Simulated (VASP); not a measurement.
# Hf16HN16 (a cell with a defect) in VASP: single point with PBE

Aim: the single point of Hf16HN16 (a cell with a defect) with PBE.

All numbers are computed with VASP 6.6.1; they aren't measurements. Logs are shortened: lines on timing, memory, paths and dates and some standing lists are left out, and cuts for length are marked.

### 1 The cell of the first run

The cell holds a defect, 33 atoms: a = 7.877 Å, b = 7.877 Å, c = 7.877 Å, α = 109.47°, β = 109.47°, γ = 109.47°.

### 2 Single point, PBE

Input file INCAR:

```
PREC = Accurate ; ENCUT = 520
EDIFF = 1E-6 ; ISMEAR = 1
SIGMA = 0.1 ; LREAL = Auto
LASPH = True ; NELM = 80
ALGO = Normal ; ISIF = 2
LWAVE = False ; LCHARG = False
GGA = PE ; NBANDS = 142
```

Input file KPOINTS:

```
Automatic mesh
0
Gamma
  2 2 2
```

Input file POSCAR:

```
Hf16HN16
1.0
   -4.5478633500      4.5478633500      4.5478633500
    4.5478633500     -4.5478633500      4.5478633500
    4.5478633500      4.5478633500     -4.5478633500
Hf N H
16 16 1
Direct
   -0.0044360392     -0.0051973857     -0.0099401623
    0.0003662159      0.2480220739      0.7492454671
   -0.0025827513      0.5053548937      0.5022602537
   -0.0033331037      0.7499573399      0.2495046383
    0.2485779394     -0.0003644569      0.7491408026
    0.2551033113      0.2543079928      0.5089785734
    0.2528951315      0.5016021425      0.2495573004
    0.2534680379      0.7441086593     -0.0030993675
    0.5060686355     -0.0033241984      0.5020940218
    0.5021411868      0.2521691862      0.2495348722
    0.5004200489      0.4998092126      0.0026948919
    0.5006024422      0.7482084966      0.7496481837
    0.7513173192     -0.0040520127      0.2494988113
    0.7446765084      0.2526060947     -0.0032360251
    0.7488915647      0.4999808317      0.7497529582
    0.7471791121      0.7465723437      0.4962678793
   -0.0009989306     -0.0018330586      0.5028182080
   -0.0112005344      0.2754351667      0.2495224488
    0.0006487662      0.5020282766      0.0015731563
    0.0010810571      0.7512162827      0.7525170034
    0.2750485016     -0.0121398766      0.2495089260
    0.2491600809      0.2485537522      0.0000506831
    0.2488992991      0.4974924104      0.7465300161
    0.2485390200      0.7499440369      0.4974035774
    0.5027160722     -0.0000568399      0.0016501155
    0.4980648770      0.2481656578      0.7464574546
    0.4986183237      0.4980080371      0.4989264904
    0.5026401024      0.7504132682      0.2494733049
    0.7518663682      0.0004166792      0.7524690688
    0.7505382720      0.2477563447      0.4972905573
    0.7509257067      0.5019261408      0.2494998008
    0.7456062856      0.7447952454     -0.0038883094
    0.0593760145      0.0597088081      0.2494174545
```

Potentials or basis: VASP PAW PBE potentials, release 64 (Hf_pv, N, H).

Command:

```sh
$ cat potpaw_PBE.64/Hf_pv/POTCAR potpaw_PBE.64/N/POTCAR potpaw_PBE.64/H/POTCAR > POTCAR
$ mpirun -np 1 vasp_std > vasp.out
```

OUTCAR:

```text
PREC = Accurate
   ENCUT = 520
   EDIFF = 1E-6
   ISMEAR = 1
   LREAL = Auto
   LASPH = True
   NELM = 80
   ISIF = 2
   GGA = PE

 ion  position               nearest neighbor table
   1  0.996  0.995  0.990-  33 1.77  20 2.21  29 2.22  22 2.26  32 2.30  21 2.49  18 2.49  16 3.18
                             5 3.18   2 3.18  15 3.18  12 3.18  13 3.24   4 3.24  10 3.26   7 3.26
   2  0.000  0.248  0.749-  17 2.25  22 2.27  29 2.27  23 2.28  30 2.28  19 2.30   1 3.18   9 3.18
                             6 3.18   8 3.19   5 3.19  13 3.21  11 3.22   7 3.22  16 3.23  14 3.24
   3  0.997  0.505  0.502-  18 2.16  20 2.24  31 2.26  30 2.27  24 2.28  23 2.29  16 3.16   5 3.18
                             8 3.18  10 3.19  15 3.19   4 3.20  12 3.24   2 3.24  14 3.25   7 3.27
   4  0.997  0.750  0.250-  31 2.25  17 2.27  32 2.27  24 2.27  19 2.27  33 2.32  21 2.36  13 3.16
                            11 3.19  16 3.19  14 3.20   3 3.20   5 3.21  15 3.21   1 3.24   6 3.24
   5  0.249  1.000  0.749-  17 2.25  22 2.27  20 2.27  26 2.28  24 2.28  25 2.30   1 3.18   3 3.18
                             6 3.18  14 3.19   2 3.19   4 3.21  11 3.22  10 3.22  16 3.22   8 3.24
   6  0.255  0.254  0.509-  33 1.77  26 2.21  23 2.22  27 2.26  17 2.30  21 2.49  18 2.49  11 3.18
                            15 3.18  12 3.18   5 3.18   2 3.18  13 3.24   4 3.24  10 3.26   7 3.26
   7  0.253  0.502  0.250-  18 2.24  28 2.27  27 2.27  22 2.27  24 2.28  19 2.28  16 3.18  11 3.18
                             9 3.18   8 3.19  10 3.21  12 3.22   2 3.22   4 3.25   6 3.26   1 3.26
   8  0.253  0.744  0.997-  21 2.16  23 2.24  28 2.25  19 2.27  25 2.28  20 2.29  11 3.16  12 3.18
                             3 3.18   7 3.19   2 3.19  13 3.20   5 3.24  15 3.25   9 3.25  10 3.27
   9  0.506  0.997  0.502-  21 2.16  29 2.24  28 2.25  24 2.27  30 2.28  26 2.29  16 3.16   2 3.18
[... 16 lines left out ...]
  18  0.989  0.275  0.250-   3 2.16  14 2.16   7 2.24  13 2.37   1 2.49   6 2.49
  19  0.001  0.502  0.002-   8 2.27   4 2.27   7 2.28  14 2.28  15 2.28   2 2.30
  20  0.001  0.751  0.753-   1 2.21   3 2.24   5 2.27  15 2.28   8 2.29  16 2.30
  21  0.275  0.988  0.250-   8 2.16   9 2.16  10 2.25   4 2.36   6 2.49   1 2.49
  22  0.249  0.249  0.000-   1 2.26   7 2.27  10 2.27   2 2.27   5 2.27  11 2.27
[... 8 lines left out ...]
  31  0.751  0.502  0.249-   4 2.25  16 2.25  11 2.25  14 2.26   3 2.26  10 2.27
  32  0.746  0.745  0.996-  15 2.25  12 2.25  11 2.26  13 2.27   4 2.27   1 2.30
  33  0.059  0.060  0.249-   1 1.77   6 1.77  13 2.31   4 2.32

  LATTYP: Found a body centered cubic cell.
 ALAT       =     9.0957267000

  Lattice vectors:

 A1 = (  -4.5478633500,   4.5478633500,   4.5478633500)
 A2 = (   4.5478633500,  -4.5478633500,   4.5478633500)
 A3 = (   4.5478633500,   4.5478633500,  -4.5478633500)

Analysis of symmetry for initial positions (statically):
=====================================================================
 Subroutine PRICEL returns:
 Original cell was already a primitive cell.

 Routine SETGRP: Setting up the symmetry group for a
 body centered cubic supercell.

 Subroutine GETGRP returns: Found  1 space group operations
 (whereof  1 operations were pure point group operations)
 out of a pool of 48 trial point group operations.

The static configuration has the point symmetry C_1 .

Analysis of symmetry for dynamics (positions and initial velocities):
=====================================================================
 Subroutine PRICEL returns:
 Original cell was already a primitive cell.

 Routine SETGRP: Setting up the symmetry group for a
 body centered cubic supercell.

 Subroutine GETGRP returns: Found  1 space group operations
 (whereof  1 operations were pure point group operations)
 out of a pool of 48 trial point group operations.

The dynamic configuration has the point symmetry C_1 .

 Subroutine INISYM returns: Found  1 space group operations
 (whereof  1 operations are pure point group operations),
 and found     1 'primitive' translations

----------------------------------------------------------------------------------------

                                     Primitive cell

  volume of cell :     376.2549

  direct lattice vectors                    reciprocal lattice vectors
    -4.547863350  4.547863350  4.547863350     0.000000000  0.109941738  0.109941738
     4.547863350 -4.547863350  4.547863350     0.109941738  0.000000000  0.109941738
     4.547863350  4.547863350 -4.547863350     0.109941738  0.109941738  0.000000000

  length of vectors
     7.877130388  7.877130388  7.877130388     0.155481097  0.155481097  0.155481097

  position of ions in fractional coordinates (direct lattice)
     0.995563961  0.994802614  0.990059838
     0.000366216  0.248022074  0.749245467
     0.997417249  0.505354894  0.502260254
     0.996666896  0.749957340  0.249504638
[... 79 lines left out ...]
     0.054970869  0.054970869  0.000000000     0.000000000  0.000000000  0.500000000

  Length of vectors
     0.077740548  0.077740548  0.077740548

  Shift w.r.t. Gamma in fractional coordinates (k-lattice)
     0.000000000  0.000000000  0.000000000

 Subroutine IBZKPT returns following result:
 ===========================================

 Found      8 irreducible k-points:

 Following reciprocal coordinates:
            Coordinates               Weight
  0.000000  0.000000  0.000000      1.000000
  0.500000  0.000000  0.000000      1.000000
  0.000000  0.500000  0.000000      1.000000
  0.000000  0.000000  0.500000      1.000000
  0.500000  0.000000  0.500000      1.000000
  0.500000  0.500000  0.000000      1.000000
  0.000000  0.500000  0.500000      1.000000
  0.500000  0.500000  0.500000      1.000000
   k-points           NKPTS =      8   k-points in BZ     NKDIM =      8   number of bands    NBANDS=    142
   number of dos      NEDOS =    301   number of ions     NIONS =     33
   total plane-waves  NPLWV = 216000
   dimension x,y,z NGX =    60 NGY =   60 NGZ =   60
   dimension x,y,z NGXF=   120 NGYF=  120 NGZF=  120
   ions per type =              16  16   1
   NGX,Y,Z   is equivalent  to a cutoff of  12.66, 12.66, 12.66 a.u.
   NGXF,Y,Z  is equivalent  to a cutoff of  25.33, 25.33, 25.33 a.u.
 SYSTEM =  unknown system
   PREC   = accura    normal or accurate (medium, high low for compatibility)
   ISTART =      0    job   : 0-new  1-cont  2-samecut
   ICHARG =      2    charge: 1-file 2-atom 10-const
   ISPIN  =      1    spin polarized calculation?
   LNONCOLLINEAR =      F non collinear calculations
   LSORBIT =      F    spin-orbit coupling
   LASPH  =      T    aspherical Exc in radial PAW
   ENCUT  =  520.0 eV  38.22 Ry    6.18 a.u.  14.65 14.65 14.65*2*pi/ulx,y,z
   NELM   =     80;   NELMIN=  2; NELMDL= -5     # of ELM steps
   EDIFF  = 0.1E-05   stopping-criterion for ELM
   LREAL  =      T    real-space projection
   EDIFFG = 0.1E-04   stopping-criterion for IOM
   NSW    =      0    number of steps for IOM
   IBRION =     -1    ionic relax: 0-MD 1-quasi-New 2-CG
   NFREE  =      0    steps in history (QN), initial steepest desc. (CG)
   ISIF   =      2    stress and relaxation
   ISYM   =      2    0-nonsym 1-usesym 2-fastsym
   POTIM  = 0.5000    time-step for ionic-motion
   TEBEG  =    0.0;   TEEND  =   0.0 temperature during run
   PSTRESS=    0.0 pullay stress
   NELECT =     241.0000    total number of electrons
   NUPDOWN=      -1.0000    fix difference up-down
   EMIN   =  10.00;   EMAX   =-10.00  energy-range for DOS
   EFERMI =   0.00;   METHOD = LEGACY
   ISMEAR =     1;   SIGMA  =   0.10  broadening in eV -4-tet -1-fermi 0-gaus
   EFERMI_NEDOS =   21; number of points for ismear=-14 and -15
   IALGO  =     38    algorithm
   IMIX   =      4    mixing-type and parameters
     AMIX     =   0.40;   BMIX     =  1.00
     AMIX_MAG =   1.60;   BMIX_MAG =  1.00
  volume/ion in A,a.u.               =      11.40        76.94
  Fermi-wavevector in a.u.,A,eV,Ry     =   1.411193  2.666768 27.095539  1.991466
  Thomas-Fermi vector in A             =   2.533070
   LORBIT       =      0    0 simple, 1 ext, 2 COOP (PROOUT), +10 PAW based schemes
   GGA     = PE    functional components
   LHFCALC =     F    Hartree Fock is set to
   AEXX    =    0.0000 exact exchange contribution
   IVDW    =     0    specifies the selected vdW correction
   LEPSILON=     F    determine dielectric tensor
   LRPA    =     F    only Hartree local field effects (RPA)
 non-spin polarized calculation
 Methfessel and Paxton  Order N= 1 SIGMA  =   0.10
  energy-cutoff  :      520.00
  volume of cell :      376.25
 maximum number of plane-waves:     10192
 NGX is ok and might be reduce to    60
   NGX = 29   NGY = 29   NGZ = 29

 number of electron     241.0000009 magnetization

 Free energy of the ion-electron system (eV)
  ---------------------------------------------------
  ext. energy  EPLUGINS =         0.00000000
  ---------------------------------------------------
  free energy    TOTEN  =      -348.98795958 eV

  energy without entropy =     -348.99846246  energy(sigma->0) =     -348.99146054

 E-fermi :   8.2796     XC(G=0): -12.6522

 val. band max:        8.2590539974   @ k =   0.0000   0.0000   0.0000
 cond. band min:       8.3015966077   @ k =   0.5000   0.5000   0.0000
 fundamental gap:      0.0425426103
 Fermi energy:         8.2796102423

 k-point     1 :       0.0000    0.0000    0.0000
  band No.  band energies     occupation
      1     -23.7789      2.00000
      2     -23.7610      2.00000
      3     -23.7515      2.00000
      4     -23.7028      2.00000
      5     -23.6923      2.00000
      6     -23.6691      2.00000
[... 1069 lines left out ...]
    131      10.2005     -0.00000
    132      10.8876      0.00000
 [bands above 132 left out]

------------------------ aborting loop because EDIFF is reached ----------------------------------------

  FORCE on cell =-STRESS in cart. coord.  units (eV):
  Direction    XX          YY          ZZ          XY          YZ          ZX
  --------------------------------------------------------------------------------------
  -------------------------------------------------------------------------------------
  Total        5.5279402      5.5266797     -2.3103452     -1.0153040     -0.0576299      0.0533136
  in kB       23.5392006     23.5338330     -9.8379642     -4.3233904     -0.2454009      0.2270213
  external PRESSURE =      12.4116898 kB  Pullay stress =       0.0000000 kB

 VOLUME and BASIS-vectors are now :
 -----------------------------------------------------------------------------
  energy-cutoff  :      520.00
  volume of cell :      376.25
      direct lattice vectors                 reciprocal lattice vectors
    -4.547863350  4.547863350  4.547863350     0.000000000  0.109941738  0.109941738
     4.547863350 -4.547863350  4.547863350     0.109941738  0.000000000  0.109941738
     4.547863350  4.547863350 -4.547863350     0.109941738  0.109941738  0.000000000

 POSITION                                       TOTAL-FORCE (eV/Angst)
 -----------------------------------------------------------------------------------
      4.49919      4.50612      4.54926         0.072516      0.066351      0.057164
      4.53377      2.28116     -2.27783        -0.037667      0.020017      0.030254
      0.04638      4.52204      4.55019        -0.033711      0.002379      0.049357
      0.01271      2.25671      6.80870         0.075001     -0.075826      0.065279
      6.82270     -0.00872      2.26971         0.022984     -0.030519      0.032359
      2.31115      2.31838      0.00197        -0.075574     -0.085234      0.046574
[... 25 lines left out ...]
      4.52649      4.53387      2.24796        -0.062810     -0.059111     -0.048418
      1.13583      1.13280     -0.59273         0.013213      0.003324     -1.600220
 -----------------------------------------------------------------------------------
    total drift:                                0.000586     -0.001406      0.003305

  FREE ENERGIE OF THE ION-ELECTRON SYSTEM (eV)
  ---------------------------------------------------
  free  energy   TOTEN  =      -348.9879595796 eV

  energy  without entropy=     -348.9984624570  energy(sigma->0) =     -348.99146054
```

It took 37 min on 1 thread of Intel Xeon 8259CL, shared host; peak memory 0.68 GiB.

What came out:

- Free energy: -348.9880 eV
- Pressure: 1.2 GPa
- Largest force: 1.600 eV/Å
- Band gap on the k mesh: zero (an odd number of electrons rules out a gap without spin polarisation)

Forces in eV/Å, atoms in the order of the input:
```
Hf   0.073  0.066  0.057
Hf  -0.038  0.020  0.030
Hf  -0.034  0.002  0.049
Hf   0.075 -0.076  0.065
Hf   0.023 -0.031  0.032
Hf  -0.076 -0.085  0.047
Hf  -0.016  0.012  0.025
Hf   0.039 -0.011  0.048
Hf   0.011 -0.039  0.051
Hf   0.014 -0.015  0.033
Hf  -0.035 -0.029  0.029
Hf  -0.016  0.035  0.029
Hf  -0.058  0.061  0.062
Hf  -0.004  0.032  0.049
Hf   0.031 -0.018  0.030
Hf   0.029  0.034  0.033
N    0.063  0.064 -0.050
N   -0.072  0.069  0.210
N    0.026 -0.033  0.049
N    0.017 -0.003  0.039
N    0.057 -0.058  0.231
N   -0.029 -0.023  0.022
N   -0.022  0.006  0.040
N    0.032 -0.025  0.050
N   -0.031  0.027  0.052
N    0.005 -0.016  0.039
N    0.023  0.029  0.021
N   -0.011  0.012  0.095
N   -0.004  0.020  0.044
N   -0.025  0.032  0.053
N    0.003 -0.004  0.084
N   -0.063 -0.059 -0.048
H    0.013  0.003 -1.600
```

Levels at points of the mesh, in eV from the Fermi level:
| k point | band 118 | band 119 | band 120 | band 121 | band 122 | band 123 | band 124 | band 125 |
| --- | --- | --- | --- | --- | --- | --- | --- | --- |
| (0.00, 0.00, 0.00) | -0.39 | -0.02 | 1.28 | 1.38 | 1.44 | 1.50 | 1.54 | 1.59 |
| (0.50, 0.00, 0.00) | -0.96 | -0.50 | -0.21 | -0.15 | 0.08 | 0.09 | 0.19 | 0.21 |
| (0.00, 0.50, 0.00) | -0.96 | -0.50 | -0.21 | -0.15 | 0.07 | 0.09 | 0.19 | 0.21 |
| (0.00, 0.00, 0.50) | -1.01 | -0.53 | -0.15 | 0.04 | 0.13 | 0.17 | 0.22 | 0.23 |
| (0.50, 0.00, 0.50) | -0.96 | -0.50 | -0.21 | -0.16 | 0.08 | 0.09 | 0.19 | 0.21 |
| (0.50, 0.50, 0.00) | -0.85 | -0.68 | -0.25 | -0.08 | -0.04 | 0.02 | 0.22 | 0.29 |
| (0.00, 0.50, 0.50) | -0.96 | -0.50 | -0.21 | -0.16 | 0.08 | 0.09 | 0.19 | 0.21 |
| (0.50, 0.50, 0.50) | -2.34 | -0.45 | 0.80 | 0.82 | 0.87 | 0.90 | 0.97 | 1.00 |

Caveat: the k points lie up to 0.49 Å⁻¹ apart, too coarse for converged energies and pressures of a metal; spin-orbit coupling is left out, which moves the levels of the heavy elements; an odd number of electrons without spin polarisation forces a metal; a magnetic or distorted state may lie lower.

The gap in the log of VASP goes by the Fermi energy; the results here count the filled bands.